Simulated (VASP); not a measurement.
Wanted: the native input for a VASP 6.6.1 run.

```yaml
Task: single point
Functional: PBE
Potentials_or_basis: VASP PAW PBE potentials, release 64 (K_sv, Zn, F)
Cutoff: 600 eV
k_mesh: 4 × 4 × 4
Occupations: gaussian, width 0.01 eV
Spin: no spin polarisation
Dipole_correction: no
Further_INCAR_settings: ALGO = Normal; EDIFF = 1e-06; NBANDS = 29
```

The structure of KZnF3 lies in POSCAR:

```
KZnF3
1.0
    4.0461680383      0.0000000000      0.0000000000
    0.0000000000      4.0461680383      0.0000000000
    0.0000000000      0.0000000000      4.0461680383
K Zn F
1 1 3
Direct
    0.0000000000      0.0000000000      0.0000000000
    0.5000000000      0.5000000000      0.5000000000
    0.5000000000      0.5000000000      0.0000000000
    0.0000000000      0.5000000000      0.5000000000
    0.5000000000      0.0000000000      0.5000000000
```

These files were run (other wordings do the same):

INCAR

```
SYSTEM = KZnF3
PREC = Accurate ; ENCUT = 600
EDIFF = 1E-6 ; ISMEAR = 0
SIGMA = 0.01 ; LREAL = .False.
LASPH = .True. ; NELM = 120
ALGO = Normal ; ISIF = 2
LWAVE = .False. ; LCHARG = .True.
GGA = PE ; LELF = .True.
LVHAR = .True. ; NBANDS = 29
GGA_COMPAT = .False.
```

KPOINTS

```
Automatic mesh
0
Gamma
  4 4 4
  0 0 0
```

Potentials or basis: VASP PAW PBE potentials, release 64 (K_sv, Zn, F).

Launch:

```bash
$ cat potpaw_PBE.64/K_sv/POTCAR potpaw_PBE.64/Zn/POTCAR potpaw_PBE.64/F/POTCAR > POTCAR
$ mpirun -np 1 vasp_std > vasp.out
```

Results of the run:

```
Pressure               : 5.1 GPa
Band gap on the k mesh : 3.80 eV (least direct gap 5.67 eV)
```

Caveat: the cell stands under pressure.

It took 21 s on 1 thread of AMD EPYC 7R43 64-Core Processor (Zen 3), with other jobs on the host, peak memory 0.15 GiB.
